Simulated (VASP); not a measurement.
# SiF3 (C2/m) in VASP: notebook

Runs on SiF3. Level: PBE. Tasks: single point.

Program: VASP 6.6.1. These are calculated values, not measurements. Logs are shortened: lines on timing, memory, paths and dates and some standing lists are left out, and cuts for length are marked.

### 1 The cell of the first run

Symmetry: C2/m, No. 12, monoclinic system. The conventional cell has a = 5.079 Å, b = 8.759 Å, c = 5.748 Å, α = 90.00°, β = 108.49°, γ = 90.00°. Within 2.2 Å of F (site symmetry m) lie 1 Si at 1.67 Å. F (site symmetry 1) has 1 Si at 1.67 Å within 2.2 Å. Within 2.2 Å of Si (site symmetry m) lie 3 F at 1.67 Å and 1 Si at 1.77 Å.

### 2 Single point, PBE

File INCAR:

```
PREC = Accurate
ENCUT = 600
EDIFF = 1E-6
ISMEAR = -1
SIGMA = 0.1
LREAL = F
LASPH = T
NELM = 120
ALGO = Normal
ISIF = 2
LWAVE = F
LCHARG = T
GGA = PE
LELF = T
LVHAR = T
NBANDS = 35
GGA_COMPAT = F
```

File KPOINTS:

```
regular mesh
0
Gamma
  4 4 4
```

File POSCAR:

```
SiF3
1.0
    2.5395320000      4.3795790000      0.0000000000
    2.5395320000     -4.3795790000      0.0000000000
    1.8228790000      0.0000000000     -5.4518130000
F Si
6 2
Direct
    0.7416000000      0.7416000000      0.7428000000
    0.2584000000      0.2584000000      0.2572000000
    0.4208300000      0.1083700000      0.7701000000
    0.8916300000      0.5791700000      0.2299000000
    0.5791700000      0.8916300000      0.2299000000
    0.1083700000      0.4208300000      0.7701000000
    0.4523000000      0.4523000000      0.6622000000
    0.5477000000      0.5477000000      0.3378000000
```

Potentials or basis: VASP PAW PBE potentials, release 64 (F, Si).

Launch:

```console
$ cat potpaw_PBE.64/F/POTCAR potpaw_PBE.64/Si/POTCAR > POTCAR
$ mpirun -np 1 vasp_std > vasp.out
```

OUTCAR:

```text
PREC = Accurate
   ENCUT = 600
   EDIFF = 1E-6
   ISMEAR = -1
   LREAL = F
   LASPH = T
   NELM = 120
   ISIF = 2
   GGA = PE

 ion  position               nearest neighbor table
   1  0.742  0.742  0.743-   7 1.67
   2  0.258  0.258  0.257-   8 1.67
   3  0.421  0.108  0.770-   7 1.67
   4  0.892  0.579  0.230-   8 1.67
   5  0.579  0.892  0.230-   8 1.67
   6  0.108  0.421  0.770-   7 1.67
   7  0.452  0.452  0.662-   3 1.67   6 1.67   1 1.67   8 1.77
   8  0.548  0.548  0.338-   4 1.67   5 1.67   2 1.67   7 1.77

  LATTYP: Found a base centered monoclinic cell.
 ALAT       =     5.0790640000
 B/A-ratio  =     1.7245614546
 C/A-ratio  =     1.1318013226
 COS(beta)  =    -0.3171056349

  Lattice vectors:

 A1 = (  -2.5395320000,  -4.3795790000,   0.0000000000)
 A2 = (  -2.5395320000,   4.3795790000,   0.0000000000)
 A3 = (   1.8228790000,   0.0000000000,  -5.4518130000)

Analysis of symmetry for initial positions (statically):
=====================================================================
 Subroutine PRICEL returns:
 Original cell was already a primitive cell.

 Routine SETGRP: Setting up the symmetry group for a
 base centered monoclinic supercell.

 Subroutine GETGRP returns: Found  4 space group operations
 (whereof  4 operations were pure point group operations)
 out of a pool of  4 trial point group operations.

The static configuration has the point symmetry C_2h.

Analysis of symmetry for dynamics (positions and initial velocities):
=====================================================================
 Subroutine PRICEL returns:
 Original cell was already a primitive cell.

 Routine SETGRP: Setting up the symmetry group for a
 base centered monoclinic supercell.

 Subroutine GETGRP returns: Found  4 space group operations
 (whereof  4 operations were pure point group operations)
 out of a pool of  4 trial point group operations.

The dynamic configuration has the point symmetry C_2h.

 Subroutine INISYM returns: Found  4 space group operations
 (whereof  4 operations are pure point group operations),
 and found     1 'primitive' translations

----------------------------------------------------------------------------------------

                                     Primitive cell

  volume of cell :     121.2710

  direct lattice vectors                    reciprocal lattice vectors
     2.539532000  4.379579000  0.000000000     0.196886670  0.114166225  0.065831417
     2.539532000 -4.379579000  0.000000000     0.196886670 -0.114166225  0.065831417
     1.822879000  0.000000000 -5.451813000     0.000000000  0.000000000 -0.183425220

  length of vectors
     5.062601604  5.062601604  5.748491353     0.236922062  0.236922062  0.183425220

  position of ions in fractional coordinates (direct lattice)
     0.741600000  0.741600000  0.742800000
     0.258400000  0.258400000  0.257200000
     0.420830000  0.108370000  0.770100000
     0.891630000  0.579170000  0.229900000
     0.579170000  0.891630000  0.229900000
     0.108370000  0.420830000  0.770100000
     0.452300000  0.452300000  0.662200000
     0.547700000  0.547700000  0.337800000

  ion indices of the primitive-cell ions
   primitive index   ion index
                 1           1
                 2           2
                 3           3
                 4           4
                 5           5
                 6           6
                 7           7
                 8           8

----------------------------------------------------------------------------------------

 KPOINTS: regular mesh

Automatic generation of k-mesh.
 Grid dimensions read from file:
 generate k-points for:    4    4    4

 Generating k-lattice:

  Cartesian coordinates                     Fractional coordinates (reciprocal lattice)
     0.049221668  0.028541556  0.016457854     0.250000000 -0.000000000 -0.000000000
     0.049221668 -0.028541556  0.016457854    -0.000000000  0.250000000 -0.000000000
     0.000000000  0.000000000 -0.045856305     0.000000000  0.000000000  0.250000000

  Length of vectors
     0.059230515  0.059230515  0.045856305

  Shift w.r.t. Gamma in fractional coordinates (k-lattice)
     0.000000000  0.000000000  0.000000000

 Subroutine IBZKPT returns following result:
 ===========================================

 Found     24 irreducible k-points:

 Following reciprocal coordinates:
            Coordinates               Weight
  0.000000  0.000000  0.000000      1.000000
  0.250000  0.000000  0.000000      4.000000
  0.500000  0.000000  0.000000      2.000000
  0.250000  0.250000  0.000000      2.000000
  0.500000  0.250000  0.000000      4.000000
 -0.250000  0.250000  0.000000      2.000000
[... 16 lines left out ...]
 -0.250000  0.250000  0.500000      2.000000
  0.500000  0.500000  0.500000      1.000000
   k-points           NKPTS =     24   k-points in BZ     NKDIM =     24   number of bands    NBANDS=     35
   number of dos      NEDOS =    301   number of ions     NIONS =      8
   total plane-waves  NPLWV =  76800
   dimension x,y,z NGX =    40 NGY =   40 NGZ =   48
   dimension x,y,z NGXF=    80 NGYF=   80 NGZF=   96
   ions per type =               6   2
   NGX,Y,Z   is equivalent  to a cutoff of  13.14, 13.14, 13.88 a.u.
   NGXF,Y,Z  is equivalent  to a cutoff of  26.27, 26.27, 27.76 a.u.
 SYSTEM =  unknown system
   PREC   = accura    normal or accurate (medium, high low for compatibility)
   ISTART =      0    job   : 0-new  1-cont  2-samecut
   ICHARG =      2    charge: 1-file 2-atom 10-const
   ISPIN  =      1    spin polarized calculation?
   LNONCOLLINEAR =      F non collinear calculations
   LSORBIT =      F    spin-orbit coupling
   LASPH  =      T    aspherical Exc in radial PAW
   ENCUT  =  600.0 eV  44.10 Ry    6.64 a.u.  10.11 10.11 11.48*2*pi/ulx,y,z
   NELM   =    120;   NELMIN=  2; NELMDL= -5     # of ELM steps
   EDIFF  = 0.1E-05   stopping-criterion for ELM
   LREAL  =      F    real-space projection
   EDIFFG = 0.1E-04   stopping-criterion for IOM
   NSW    =      0    number of steps for IOM
   IBRION =     -1    ionic relax: 0-MD 1-quasi-New 2-CG
   NFREE  =      0    steps in history (QN), initial steepest desc. (CG)
   ISIF   =      2    stress and relaxation
   ISYM   =      2    0-nonsym 1-usesym 2-fastsym
   POTIM  = 0.5000    time-step for ionic-motion
   TEBEG  =    0.0;   TEEND  =   0.0 temperature during run
   PSTRESS=    0.0 pullay stress
   NELECT =      50.0000    total number of electrons
   NUPDOWN=      -1.0000    fix difference up-down
   EMIN   =  10.00;   EMAX   =-10.00  energy-range for DOS
   EFERMI =   0.00;   METHOD = LEGACY
   ISMEAR =    -1;   SIGMA  =   0.10  broadening in eV -4-tet -1-fermi 0-gaus
   EFERMI_NEDOS =   21; number of points for ismear=-14 and -15
   IALGO  =     38    algorithm
   IMIX   =      4    mixing-type and parameters
     AMIX     =   0.40;   BMIX     =  1.00
     AMIX_MAG =   1.60;   BMIX_MAG =  1.00
  volume/ion in A,a.u.               =      15.16       102.30
  Fermi-wavevector in a.u.,A,eV,Ry     =   1.218463  2.302562 20.199932  1.484653
  Thomas-Fermi vector in A             =   2.353749
   LORBIT       =      0    0 simple, 1 ext, 2 COOP (PROOUT), +10 PAW based schemes
   GGA     = PE    functional components
   LHFCALC =     F    Hartree Fock is set to
   AEXX    =    0.0000 exact exchange contribution
   IVDW    =     0    specifies the selected vdW correction
   LEPSILON=     F    determine dielectric tensor
   LRPA    =     F    only Hartree local field effects (RPA)
 non-spin polarized calculation
  energy-cutoff  :      600.00
  volume of cell :      121.27
 maximum number of plane-waves:      4061
   NGX = 21   NGY = 21   NGZ = 23

 number of electron      50.0000020 magnetization

 Free energy of the ion-electron system (eV)
  ---------------------------------------------------
  ext. energy  EPLUGINS =         0.00000000
  ---------------------------------------------------
  free energy    TOTEN  =       -40.28050439 eV

  energy without entropy =      -40.28050439  energy(sigma->0) =      -40.28050439

 E-fermi :  -0.2705     XC(G=0):  -8.2343

 val. band max:       -2.6117453971   @ k =   0.0000   0.0000   0.5000
 cond. band min:       3.5203650221   @ k =   0.5000   0.5000   0.0000
 fundamental gap:      6.1321104191
 Fermi energy:        -0.2704785818

 k-point     1 :       0.0000    0.0000    0.0000
  band No.  band energies     occupation
      1     -24.2996      2.00000
      2     -24.0110      2.00000
      3     -23.5989      2.00000
      4     -23.5597      2.00000
      5     -23.4933      2.00000
      6     -23.4468      2.00000
[... 27 lines left out ...]
     34      12.0101      0.00000
     35      12.1375      0.00000

 k-point     2 :       0.2500    0.0000    0.0000
  band No.  band energies     occupation
      1     -24.2417      2.00000
      2     -23.9831      2.00000
      3     -23.6461      2.00000
      4     -23.5746      2.00000
      5     -23.5069      2.00000
      6     -23.4687      2.00000
[... 27 lines left out ...]
     34      11.4192      0.00000
     35      11.7981      0.00000

 k-point     3 :       0.5000    0.0000    0.0000
  band No.  band energies     occupation
      1     -24.1703      2.00000
      2     -23.9518      2.00000
      3     -23.7082      2.00000
      4     -23.5901      2.00000
      5     -23.5216      2.00000
      6     -23.4907      2.00000
[... 27 lines left out ...]
     34      11.1565      0.00000
     35      11.8237      0.00000

 k-point     4 :       0.2500    0.2500    0.0000
  band No.  band energies     occupation
      1     -24.1718      2.00000
      2     -23.9524      2.00000
      3     -23.6993      2.00000
      4     -23.5879      2.00000
      5     -23.5374      2.00000
      6     -23.4841      2.00000
[... 27 lines left out ...]
     34      11.1015      0.00000
     35      11.3653      0.00000

 k-point     5 :       0.5000    0.2500    0.0000
  band No.  band energies     occupation
      1     -24.1838      2.00000
      2     -23.9477      2.00000
      3     -23.6685      2.00000
      4     -23.5848      2.00000
      5     -23.5640      2.00000
      6     -23.4836      2.00000
[... 638 lines left out ...]
 k-point    22 :       0.5000    0.2500    0.5000
  band No.  band energies     occupation
      1     -24.1167      2.00000
      2     -24.0216      2.00000
      3     -23.6358      2.00000
      4     -23.6042      2.00000
      5     -23.5579      2.00000
      6     -23.4994      2.00000
[... 27 lines left out ...]
     34      10.5622      0.00000
     35      11.1644      0.00000

 k-point    23 :      -0.2500    0.2500    0.5000
  band No.  band energies     occupation
      1     -24.1618      2.00000
      2     -24.0724      2.00000
      3     -23.5995      2.00000
      4     -23.5801      2.00000
      5     -23.5237      2.00000
      6     -23.4880      2.00000
[... 27 lines left out ...]
     34      10.9366      0.00000
     35      11.6765      0.00000

 k-point    24 :       0.5000    0.5000    0.5000
  band No.  band energies     occupation
      1     -24.1192      2.00000
      2     -24.0223      2.00000
      3     -23.5972      2.00000
      4     -23.5937      2.00000
      5     -23.5578      2.00000
      6     -23.5462      2.00000
[... 27 lines left out ...]
     34      10.4315      0.00000
     35      11.0885      0.00000

------------------------ aborting loop because EDIFF is reached ----------------------------------------

  FORCE on cell =-STRESS in cart. coord.  units (eV):
  Direction    XX          YY          ZZ          XY          YZ          ZX
  --------------------------------------------------------------------------------------
  -------------------------------------------------------------------------------------
  Total       -8.5391067     -8.9303815     32.0048577      0.0000000      0.0000000     -2.9097451
  in kB     -112.8147853   -117.9841294    422.8335916      0.0000000      0.0000000    -38.4422256
  external PRESSURE =      64.0115590 kB  Pullay stress =       0.0000000 kB

 VOLUME and BASIS-vectors are now :
 -----------------------------------------------------------------------------
  energy-cutoff  :      600.00
  volume of cell :      121.27
      direct lattice vectors                 reciprocal lattice vectors
     2.539532000  4.379579000  0.000000000     0.196886670  0.114166225  0.065831417
     2.539532000 -4.379579000  0.000000000     0.196886670 -0.114166225  0.065831417
     1.822879000  0.000000000 -5.451813000     0.000000000  0.000000000 -0.183425220

 POSITION                                       TOTAL-FORCE (eV/Angst)
 -----------------------------------------------------------------------------------
      5.12067      0.00000     -4.04961        -2.037925      0.000000      0.236720
      1.78127      0.00000     -1.40221         2.037925      0.000000     -0.236720
      2.74772      1.36844     -4.19844         1.026426     -1.784716      0.587563
      4.15422      1.36844     -1.25337        -1.026426     -1.784716     -0.587563
      4.15422     -1.36844     -1.25337        -1.026426      1.784716     -0.587563
      2.74772     -1.36844     -4.19844         1.026426      1.784716      0.587563
      3.50437      0.00000     -3.61019         1.012113      0.000000    -19.993160
      3.39757      0.00000     -1.84162        -1.012113      0.000000     19.993160
 -----------------------------------------------------------------------------------
    total drift:                               -0.000000     -0.000000      0.000000

  FREE ENERGIE OF THE ION-ELECTRON SYSTEM (eV)
  ---------------------------------------------------
  free  energy   TOTEN  =       -40.2805043877 eV

  energy  without entropy=      -40.2805043876  energy(sigma->0) =      -40.28050439
```

It took 2.4 min on 1 thread of Intel Xeon 8481C, shared host; peak memory 0.3 GiB.

What came out:

```yaml
Free_energy: -40.2805 eV
Pressure: 6.4 GPa
Largest_force: 20.019 eV/Å
Band_gap_on_the_k_mesh: 6.13 eV (least direct gap 6.31 eV)
```

Forces on the atoms (eV/Å):
```
F    -2.038   0.000   0.237
F     2.038   0.000  -0.237
F     1.026  -1.785   0.588
F    -1.026  -1.785  -0.588
F    -1.026   1.785  -0.588
F     1.026   1.785   0.588
Si    1.012   0.000 -19.993
Si   -1.012   0.000  19.993
```

Stress tensor (GPa, compression positive):
```
-11.28   0.00  -3.84
  0.00 -11.80   0.00
 -3.84   0.00  42.28
```

Caveat: the stress differs along the axes, from -12 to 42 GPa; forces of over 1 eV/Å act on the atoms, so gaps and moduli don't describe the material at rest.

[end of part 1 of 2]
